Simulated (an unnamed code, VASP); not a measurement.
**Two plane-wave programs on Bi2TeSe2**

```
Bi Te Se
1.0
     2.06013    1.18942    9.56665
    -2.06013    1.18942    9.56665
     0.00000   -2.37883    9.56665
Bi Te Se
2 1 2
Cartesian
  0.0000 0.0000 11.4243
  0.0000 0.0000 17.2756
  0.0000 0.0000 0.0000
  0.0000 0.0000 6.0729
  0.0000 0.0000 22.6270
```

Change from the starting cell: strain -0.015 along x and y, -0.015 along z, atoms carried along.

Alike in both runs: task single point; functional r2SCAN; k mesh 6 × 6 × 6; occupations gaussian, width 0.05 eV; no spin polarisation.

|  | VASP | unnamed code |
| --- | --- | --- |
| version | VASP 6.6.1 | unnamed code |
| potentials or method | VASP PAW PBE potentials, release 64 (Bi_d, Te, Se) | scalar-relativistic, plane waves, PAW |
| plane-wave cutoff (eV) | 520 | 500 |
| valence electrons in the cell | 48 | 78 |

```csv
,VASP,unnamed code,unnamed code less VASP
gap on the k mesh at the Fermi level (eV),0.73,0.73,-0.003
least direct gap on the mesh (eV),0.73,0.73,-0.003
pressure (GPa),7.5,7.5,-0.04
"traceless stress, the component that is largest in VASP (GPa)",0.39,0.39,+0.002
rms of the force components (eV/Å),0.789,0.791,+0.0015
```

VASP's potentials were made for PBE, not for r2SCAN. Atom by atom the forces differ by 0.005 eV/Å (rms over components). VASP's potentials hold 48 valence electrons a cell and the unnamed code's 78, so a difference there can come from the potentials and not from the codes.

Neither program's run includes spin-orbit coupling.

How long it took:

- unnamed code: 32 s of wall time on 1 thread of an Arm Neoverse V1, started by `dft run input.yaml --threads 1 --pin off --max-ram 2560MiB --backend cpu --events-out ev --progress --plain --runs-dir out`.

Each time is that of a single run on a host shared with other jobs, which can slow it. A time includes anything else that the run computed. The unnamed code was a development build.
